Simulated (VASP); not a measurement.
Sr, 2 atoms in the cell. Symmetry: Fd-3m, No. 227, cubic system. The conventional cell has a = 9.676 Å, b = 9.676 Å, c = 9.676 Å, α = 90.00°, β = 90.00°, γ = 90.00°. Within 5.5 Å of Sr (site symmetry -43m) lie 4 Sr at 4.19 Å. This isn't the form of Sr at room conditions, which is fcc.

```yaml
Program: VASP 6.6.1
Task: single point
Functional: r2SCAN
Potentials_or_basis: VASP PAW PBE potentials, release 64 (Sr_sv)
Cutoff: 550 eV
k_mesh: 12 × 12 × 12
Occupations: gaussian, width 0.1 eV
Spin: no spin polarisation
Dipole_correction: no
Further_INCAR_settings: ALGO = Normal; EDIFF = 1e-06; NBANDS = 17
```

Potentials or basis: VASP PAW PBE potentials, release 64 (Sr_sv).

Run with:

```sh
$ cat potpaw_PBE.64/Sr_sv/POTCAR > POTCAR
$ cp INCAR.step1 INCAR
$ mpirun -np 1 vasp_std > vasp.out
$ cp INCAR.step2 INCAR
$ mpirun -np 1 vasp_std > vasp.out
```

Hardware: 1 thread of Oxide Virtual Turin-like Processor, on a shared host.

Question: Estimate the wall time of this run.

Answer: It took 65 min on 1 thread of Oxide Virtual Turin-like Processor, on a shared host, peak memory 0.56 GiB. Counts: k points 72.
